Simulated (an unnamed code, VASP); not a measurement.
**RbIn4As3: VASP beside the unnamed code**

File POSCAR:

```
RbIn4As3
1.0
    4.5518750000      0.0000000000      0.0000000000
    0.0000000000      4.5518750000      0.0000000000
    0.0000000000      0.0000000000     11.5144830000
Rb In As
1 4 3
Direct
    0.0000000000      0.0000000000      0.5000000000
    0.0000000000      0.5000000000      0.1548700000
    0.5000000000      0.0000000000      0.1548700000
    0.0000000000      0.5000000000      0.8451300000
    0.5000000000      0.0000000000      0.8451300000
    0.5000000000      0.5000000000      0.2837300000
    0.5000000000      0.5000000000      0.7162700000
    0.0000000000      0.0000000000      0.0000000000
```

File INCAR.step1:

```
  PREC = Accurate
  ENCUT = 520
  ISMEAR = 1
  SIGMA = 0.0464
  LREAL = False
  LASPH = True
  NELM = 80
  NBANDS = 48
  GGA = PE
  ALGO = Normal
  EDIFF = 1E-4
  LWAVE = True
  LCHARG = False
```

Contents of INCAR.step2:

```
  PREC = Accurate
  ENCUT = 520
  EDIFF = 1E-6
  ISMEAR = 1
  SIGMA = 0.0464
  LREAL = False
  LASPH = True
  NELM = 80
  ALGO = Normal
  ISIF = 2
  LWAVE = False
  LCHARG = True
  METAGGA = R2SCAN
  LMIXTAU = True
  LELF = True
  LVHAR = True
  NBANDS = 48
  ISTART = 1
```

KPOINTS

```
regular mesh
0
Gamma
  6 6 3
```

Input for the unnamed code:

```yaml
crystal:
  lattice:
    - [4.551875, 0.0, 0.0]
    - [0.0, 4.551875, 0.0]
    - [0.0, 0.0, 11.514483]
  atoms:
    - { symbol: Rb, position: [0.0, 0.0, 0.5] }
    - { symbol: In, position: [0.0, 0.5, 0.15487] }
    - { symbol: In, position: [0.5, 0.0, 0.15487] }
    - { symbol: In, position: [0.0, 0.5, 0.84513] }
    - { symbol: In, position: [0.5, 0.0, 0.84513] }
    - { symbol: As, position: [0.5, 0.5, 0.28373] }
    - { symbol: As, position: [0.5, 0.5, 0.71627] }
    - { symbol: As, position: [0.0, 0.0, 0.0] }
  symmetry: { tolerance: 0.0003 }
kpoints:
  mp_grid: { grid: [6, 6, 3], shift: [0, 0, 0] }
  band_path:
    path:
      - [0.0, 0.0, 0.0]
      - [0.0, 0.5, 0.0]
      - [0.5, 0.5, 0.0]
      - [0.0, 0.0, 0.0]
      - [0.0, 0.0, 0.5]
      - [0.0, 0.5, 0.5]
      - [0.5, 0.5, 0.5]
      - [0.0, 0.0, 0.5]
      - [0.0, 0.5, 0.0]
      - [0.0, 0.5, 0.5]
      - [0.5, 0.5, 0.0]
    npoints: 6
magnetization:
  spin_polarized: false
scf:
  occupations: { method: cold, width: 0.0464 }
  lower_state_search: "off"
  max_iter: 200
hamiltonian:
  pseudopotentials: { kind: paw }
  xc: r2scan
basis:
  ecutwfc: 500
  fft_grid_basis: typed
output:
  forces: true
  stress: true
  eigenvalues: true
  bader: true
  populations: true
  elf: true
  write_potential: true
  volumetric_format: npy
  dos:
    e_range: [-12, 8]
    de: 0.05
    projected: { site_lists: { As: [As], In: [In], Rb: [Rb] } }
checkpoint:
  read: saved_state
```

Alike in both runs: task single point; functional r2SCAN; k mesh 6 × 6 × 3; no spin polarisation.

|  | VASP | unnamed code |
| --- | --- | --- |
| version | VASP 6.6.1 | unnamed code |
| potentials or method | VASP PAW PBE potentials, release 64 (Rb_sv, In_d, As) | PAW plane waves |
| plane-wave cutoff (eV) | 520 | 500 |
| occupations | methfessel-paxton of order 1, width 0.0464 eV | cold, width 0.0464 eV |
| valence electrons in the cell | 76 | 106 |

|  | VASP | unnamed code | unnamed code less VASP |
| --- | --- | --- | --- |
| pressure (GPa) | 4.2 | 4.1 | -0.06 |
| traceless stress, the component that is largest in VASP (GPa) | -0.48 | -0.47 | +0.007 |
| rms of the force components (eV/Å) | 0.375 | 0.373 | -0.0020 |

VASP's potentials were made for PBE, not for r2SCAN. Atom by atom the forces differ by 0.005 eV/Å (rms over components). VASP's potentials hold 76 valence electrons a cell and the unnamed code's 106, so a difference there can come from the potentials and not from the codes.
